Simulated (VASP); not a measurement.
# Li2Ga (Cmcm) in VASP: single point with LDA

Aim: the single point of Li2Ga with LDA.

All numbers are computed with VASP 6.6.1; they aren't measurements. Logs are shortened: lines on timing, memory, paths and dates and some standing lists are left out, and cuts for length are marked.

## Step 1: The cell of the first run

Symmetry: Cmcm, No. 63, orthorhombic system. Conventional cell: a = 4.562 Å, b = 9.542 Å, c = 4.364 Å, α = 90.00°, β = 90.00°, γ = 90.00°. Li (site symmetry m2m) has 7 Li at 2.71 to 3.29 Å and 7 Ga at 2.77 to 3.20 Å within 3.6 Å. Within 3.6 Å of Li (site symmetry m2m) lie 5 Ga at 2.70 to 3.05 Å and 9 Li at 2.71 to 3.29 Å. Ga (site symmetry m2m) has 2 Ga at 2.62 Å and 12 Li at 2.70 to 3.20 Å within 3.5 Å.

## Step 2: Single point, LDA

The input, INCAR:

```
PREC = Accurate ; ENCUT = 520
EDIFF = 1E-6 ; ISMEAR = -1
SIGMA = 0.1 ; LREAL = False
LASPH = True ; NELM = 100
ALGO = Normal ; ISIF = 2
LWAVE = False ; LCHARG = False
NBANDS = 28
```

The input, KPOINTS:

```
regular mesh
0
Gamma
  6 6 5
```

The input, POSCAR:

```
Li2Ga
1.0
    2.2810000000     -4.7710000000      0.0000000000
    2.2810000000      4.7710000000      0.0000000000
    0.0000000000      0.0000000000      4.3640000000
Li Ga
4 2
Direct
    0.5880000000      0.4120000000      0.2500000000
    0.4120000000      0.5880000000      0.7500000000
    0.2430000000      0.7570000000      0.2500000000
    0.7570000000      0.2430000000      0.7500000000
    0.9237000000      0.0763000000      0.2500000000
    0.0763000000      0.9237000000      0.7500000000
```

Potentials or basis: VASP PAW LDA potentials, release 64 (Li_sv, Ga_d).

Launch:

```
> cat potpaw_LDA.64/Li_sv/POTCAR potpaw_LDA.64/Ga_d/POTCAR > POTCAR
> mpirun -np 1 vasp_std > vasp.out
```

OUTCAR:

```text
PREC = Accurate
   ENCUT = 520
   EDIFF = 1E-6
   ISMEAR = -1
   LREAL = False
   LASPH = True
   NELM = 100
   ISIF = 2

 ion  position               nearest neighbor table
   1  0.588  0.412  0.250-
   2  0.412  0.588  0.750-
   3  0.243  0.757  0.250-   6 2.70   6 2.70
   4  0.757  0.243  0.750-   5 2.70   5 2.70
   5  0.924  0.076  0.250-   6 2.62   6 2.62   4 2.70   4 2.70
   6  0.076  0.924  0.750-   5 2.62   5 2.62   3 2.70   3 2.70

  LATTYP: Found a base centered orthorhombic cell.
 ALAT       =     4.5620000000
 B/A-ratio  =     2.0916264796
 C/A-ratio  =     0.9565979833

  Lattice vectors:

 A1 = (   2.2810000000,  -4.7710000000,   0.0000000000)
 A2 = (   2.2810000000,   4.7710000000,   0.0000000000)
 A3 = (   0.0000000000,   0.0000000000,   4.3640000000)

Analysis of symmetry for initial positions (statically):
=====================================================================
 Subroutine PRICEL returns:
 Original cell was already a primitive cell.

 Routine SETGRP: Setting up the symmetry group for a
 base centered orthorhombic supercell.

 Subroutine GETGRP returns: Found  8 space group operations
 (whereof  4 operations were pure point group operations)
 out of a pool of  8 trial point group operations.

The static configuration has the point symmetry C_2h.
 The point group associated with its full space group is D_2h.

Analysis of symmetry for dynamics (positions and initial velocities):
=====================================================================
 Subroutine PRICEL returns:
 Original cell was already a primitive cell.

 Routine SETGRP: Setting up the symmetry group for a
 base centered orthorhombic supercell.

 Subroutine GETGRP returns: Found  8 space group operations
 (whereof  4 operations were pure point group operations)
 out of a pool of  8 trial point group operations.

The dynamic configuration has the point symmetry C_2h.
 The point group associated with its full space group is D_2h.

 Subroutine INISYM returns: Found  8 space group operations
 (whereof  4 operations are pure point group operations),
 and found     1 'primitive' translations

----------------------------------------------------------------------------------------

                                     Primitive cell

  volume of cell :      94.9838

  direct lattice vectors                    reciprocal lattice vectors
     2.281000000 -4.771000000  0.000000000     0.219202104 -0.104799832  0.000000000
     2.281000000  4.771000000  0.000000000     0.219202104  0.104799832  0.000000000
     0.000000000  0.000000000  4.364000000     0.000000000  0.000000000  0.229147571

  length of vectors
     5.288232408  5.288232408  4.364000000     0.242966186  0.242966186  0.229147571

  position of ions in fractional coordinates (direct lattice)
     0.588000000  0.412000000  0.250000000
     0.412000000  0.588000000  0.750000000
     0.243000000  0.757000000  0.250000000
     0.757000000  0.243000000  0.750000000
     0.923700000  0.076300000  0.250000000
     0.076300000  0.923700000  0.750000000

  ion indices of the primitive-cell ions
   primitive index   ion index
                 1           1
                 2           2
                 3           3
                 4           4
                 5           5
                 6           6

----------------------------------------------------------------------------------------

 KPOINTS: regular mesh

Automatic generation of k-mesh.
 Grid dimensions read from file:
 generate k-points for:    6    6    5

 Generating k-lattice:

  Cartesian coordinates                     Fractional coordinates (reciprocal lattice)
     0.036533684 -0.017466639  0.000000000     0.166666667  0.000000000  0.000000000
     0.036533684  0.017466639  0.000000000     0.000000000  0.166666667  0.000000000
     0.000000000  0.000000000  0.045829514     0.000000000  0.000000000  0.200000000

  Length of vectors
     0.040494364  0.040494364  0.045829514

  Shift w.r.t. Gamma in fractional coordinates (k-lattice)
     0.000000000  0.000000000  0.000000000

 Subroutine IBZKPT returns following result:
 ===========================================

 Found     39 irreducible k-points:

 Following reciprocal coordinates:
            Coordinates               Weight
  0.000000  0.000000  0.000000      1.000000
  0.166667  0.000000  0.000000      4.000000
  0.333333 -0.000000  0.000000      4.000000
  0.500000  0.000000  0.000000      2.000000
  0.166667  0.166667  0.000000      2.000000
  0.333333  0.166667  0.000000      4.000000
[... 16 lines left out ...]
  0.333333  0.333333  0.200000      4.000000
  0.500000  0.333333  0.200000      8.000000
 [... further k-points ...]
   k-points           NKPTS =     39   k-points in BZ     NKDIM =     39   number of bands    NBANDS=     28
   number of dos      NEDOS =    301   number of ions     NIONS =      6
   total plane-waves  NPLWV =  51200
   dimension x,y,z NGX =    40 NGY =   40 NGZ =   32
   dimension x,y,z NGXF=    80 NGYF=   80 NGZF=   64
   ions per type =               4   2
   NGX,Y,Z   is equivalent  to a cutoff of  12.57, 12.57, 12.19 a.u.
   NGXF,Y,Z  is equivalent  to a cutoff of  25.15, 25.15, 24.38 a.u.
 SYSTEM =  unknown system
   PREC   = accura    normal or accurate (medium, high low for compatibility)
   ISTART =      0    job   : 0-new  1-cont  2-samecut
   ICHARG =      2    charge: 1-file 2-atom 10-const
   ISPIN  =      1    spin polarized calculation?
   LNONCOLLINEAR =      F non collinear calculations
   LSORBIT =      F    spin-orbit coupling
   LASPH  =      T    aspherical Exc in radial PAW
   ENCUT  =  520.0 eV  38.22 Ry    6.18 a.u.   9.83  9.83  8.11*2*pi/ulx,y,z
   NELM   =    100;   NELMIN=  2; NELMDL= -5     # of ELM steps
   EDIFF  = 0.1E-05   stopping-criterion for ELM
   LREAL  =      F    real-space projection
   EDIFFG = 0.1E-04   stopping-criterion for IOM
   NSW    =      0    number of steps for IOM
   IBRION =     -1    ionic relax: 0-MD 1-quasi-New 2-CG
   NFREE  =      0    steps in history (QN), initial steepest desc. (CG)
   ISIF   =      2    stress and relaxation
   ISYM   =      2    0-nonsym 1-usesym 2-fastsym
   POTIM  = 0.5000    time-step for ionic-motion
   TEBEG  =    0.0;   TEEND  =   0.0 temperature during run
   PSTRESS=    0.0 pullay stress
   NELECT =      38.0000    total number of electrons
   NUPDOWN=      -1.0000    fix difference up-down
   EMIN   =  10.00;   EMAX   =-10.00  energy-range for DOS
   EFERMI =   0.00;   METHOD = LEGACY
   ISMEAR =    -1;   SIGMA  =   0.10  broadening in eV -4-tet -1-fermi 0-gaus
   EFERMI_NEDOS =   21; number of points for ismear=-14 and -15
   IALGO  =     38    algorithm
   IMIX   =      4    mixing-type and parameters
     AMIX     =   0.40;   BMIX     =  1.00
     AMIX_MAG =   1.60;   BMIX_MAG =  1.00
  volume/ion in A,a.u.               =      15.83       106.83
  Fermi-wavevector in a.u.,A,eV,Ry     =   1.206293  2.279564 19.798427  1.455143
  Thomas-Fermi vector in A             =   2.341965
   LORBIT       =      0    0 simple, 1 ext, 2 COOP (PROOUT), +10 PAW based schemes
   GGA     = CA    functional components
   LHFCALC =     F    Hartree Fock is set to
   AEXX    =    0.0000 exact exchange contribution
   IVDW    =     0    specifies the selected vdW correction
   LEPSILON=     F    determine dielectric tensor
   LRPA    =     F    only Hartree local field effects (RPA)
 non-spin polarized calculation
  energy-cutoff  :      520.00
  volume of cell :       94.98
 maximum number of plane-waves:      2574
   NGX = 19   NGY = 19   NGZ = 17

 number of electron      38.0000025 magnetization

 Free energy of the ion-electron system (eV)
  ---------------------------------------------------
  ext. energy  EPLUGINS =         0.00000000
  ---------------------------------------------------
  free energy    TOTEN  =       -17.33663513 eV

  energy without entropy =      -17.28237038  energy(sigma->0) =      -17.30950275

 E-fermi :   2.9024     XC(G=0):  -9.3334

 val. band max:        2.8547321952   @ k =  -0.3333   0.3333   0.4000
 cond. band min:       2.9288229088   @ k =  -0.3333   0.3333   0.2000
 fundamental gap:      0.0740907136
 Fermi energy:         2.9023654021

 k-point     1 :       0.0000    0.0000    0.0000
  band No.  band energies     occupation
      1     -42.4428      2.00000
      2     -42.4191      2.00000
      3     -42.1792      2.00000
      4     -42.1716      2.00000
      5     -11.7691      2.00000
      6     -11.7177      2.00000
[... 20 lines left out ...]
     27       9.6582      0.00000
     28      10.1111      0.00000

 k-point     2 :       0.1667    0.0000    0.0000
  band No.  band energies     occupation
      1     -42.4424      2.00000
      2     -42.4193      2.00000
      3     -42.1788      2.00000
      4     -42.1722      2.00000
      5     -11.7686      2.00000
      6     -11.7162      2.00000
[... 20 lines left out ...]
     27       9.2231      0.00000
     28       9.6364      0.00000

 k-point     3 :       0.3333   -0.0000    0.0000
  band No.  band energies     occupation
      1     -42.4414      2.00000
      2     -42.4195      2.00000
      3     -42.1777      2.00000
      4     -42.1739      2.00000
      5     -11.7676      2.00000
      6     -11.7133      2.00000
[... 20 lines left out ...]
     27       9.2627      0.00000
     28      10.1316      0.00000

 k-point     4 :       0.5000    0.0000    0.0000
  band No.  band energies     occupation
      1     -42.4409      2.00000
      2     -42.4196      2.00000
      3     -42.1760      2.00000
      4     -42.1759      2.00000
      5     -11.7671      2.00000
      6     -11.7118      2.00000
[... 20 lines left out ...]
     27       9.4838      0.00000
     28      10.7745      0.00000

 k-point     5 :       0.1667    0.1667    0.0000
  band No.  band energies     occupation
      1     -42.4417      2.00000
      2     -42.4192      2.00000
      3     -42.1777      2.00000
      4     -42.1739      2.00000
      5     -11.7680      2.00000
      6     -11.7134      2.00000
[... 20 lines left out ...]
     27       9.3701      0.00000
     28       9.6321      0.00000

 k-point     6 :       0.3333    0.1667    0.0000
  band No.  band energies     occupation
      1     -42.4409      2.00000
      2     -42.4197      2.00000
      3     -42.1760      2.00000
      4     -42.1759      2.00000
      5     -11.7671      2.00000
      6     -11.7118      2.00000
[... 463 lines left out ...]
      5     -11.7819      2.00000
      6     -11.7215      2.00000
[... 20 lines left out ...]
     27       9.5233      0.00000
     28       9.6606      0.00000

 k-point    22 :      -0.1667    0.1667    0.2000
  band No.  band energies     occupation
      1     -42.4399      2.00000
      2     -42.4216      2.00000
      3     -42.1787      2.00000
      4     -42.1725      2.00000
      5     -11.7827      2.00000
      6     -11.7225      2.00000
[... 20 lines left out ...]
     27       9.6489      0.00000
     28       9.6799      0.00000

 k-point    23 :       0.3333    0.3333    0.2000
  band No.  band energies     occupation
      1     -42.4383      2.00000
      2     -42.4221      2.00000
      3     -42.1776      2.00000
      4     -42.1745      2.00000
      5     -11.7811      2.00000
      6     -11.7194      2.00000
[... 20 lines left out ...]
     27       9.9397      0.00000
     28      10.6215      0.00000

 k-point    24 :       0.5000    0.3333    0.2000
  band No.  band energies     occupation
      1     -42.4384      2.00000
      2     -42.4227      2.00000
      3     -42.1785      2.00000
      4     -42.1730      2.00000
      5     -11.7808      2.00000
      6     -11.7215      2.00000
[... 20 lines left out ...]
     27       9.7162      0.00000
     28      10.4685      0.00000

 [... further k-points ...]

------------------------ aborting loop because EDIFF is reached ----------------------------------------

  FORCE on cell =-STRESS in cart. coord.  units (eV):
  Direction    XX          YY          ZZ          XY          YZ          ZX
  --------------------------------------------------------------------------------------
  -------------------------------------------------------------------------------------
  Total       -2.2388140     -1.9929402     -2.4449594      0.0000000     -0.0000000      0.0000000
  in kB      -37.7641016    -33.6167249    -41.2413430      0.0000000     -0.0000000      0.0000000
  external PRESSURE =     -37.5407232 kB  Pullay stress =       0.0000000 kB

 VOLUME and BASIS-vectors are now :
 -----------------------------------------------------------------------------
  energy-cutoff  :      520.00
  volume of cell :       94.98
      direct lattice vectors                 reciprocal lattice vectors
     2.281000000 -4.771000000  0.000000000     0.219202104 -0.104799832  0.000000000
     2.281000000  4.771000000  0.000000000     0.219202104  0.104799832  0.000000000
     0.000000000  0.000000000  4.364000000     0.000000000  0.000000000  0.229147571

 POSITION                                       TOTAL-FORCE (eV/Angst)
 -----------------------------------------------------------------------------------
      2.28100     -0.83970      1.09100         0.000000      0.064837      0.000000
      2.28100      0.83970      3.27300         0.000000     -0.064837      0.000000
      2.28100      2.45229      1.09100         0.000000      0.103560      0.000000
      2.28100     -2.45229      3.27300         0.000000     -0.103560      0.000000
      2.28100     -4.04295      1.09100         0.000000      0.030566     -0.000000
      2.28100      4.04295      3.27300         0.000000     -0.030566      0.000000
 -----------------------------------------------------------------------------------
    total drift:                               -0.000000     -0.000000      0.000000

  FREE ENERGIE OF THE ION-ELECTRON SYSTEM (eV)
  ---------------------------------------------------
  free  energy   TOTEN  =       -17.3366351349 eV

  energy  without entropy=      -17.2823703751  energy(sigma->0) =      -17.30950275
```

It took 56 s on 1 thread of Intel Xeon 8481C, shared host; peak memory 0.23 GiB.

What came out:

| Quantity | Value |
| --- | --- |
| Free energy | -17.3366 eV |
| Largest force | 0.104 eV/Å |
| Band gap on the k mesh | zero (bands 19 and 20 overlap by 2.45 eV) |

Forces in eV/Å, atoms in the order of the input:
```
Li   0.000  0.065  0.000
Li   0.000 -0.065  0.000
Li   0.000  0.104  0.000
Li   0.000 -0.104  0.000
Ga   0.000  0.031  0.000
Ga   0.000 -0.031  0.000
```

Levels at points of the mesh, in eV from the Fermi level:
```
           k point  band 17  band 18  band 19  band 20  band 21  band 22
(0.00, 0.00, 0.00)    -1.29    -0.92    -0.39     0.96     1.73     2.48
(0.50, 0.00, 0.00)    -2.57    -1.22    -0.09     1.44     2.21     2.33
(0.50, 0.50, 0.00)    -1.51    -0.31     1.31     1.45     1.68     2.58
```

Caveat: the cutoff is under 1.25 times the usual one of these potentials, so pressure, stress and relaxed cells hold a basis-set (Pulay) error.

The gap in the log of VASP goes by the Fermi energy; the results here count the filled bands.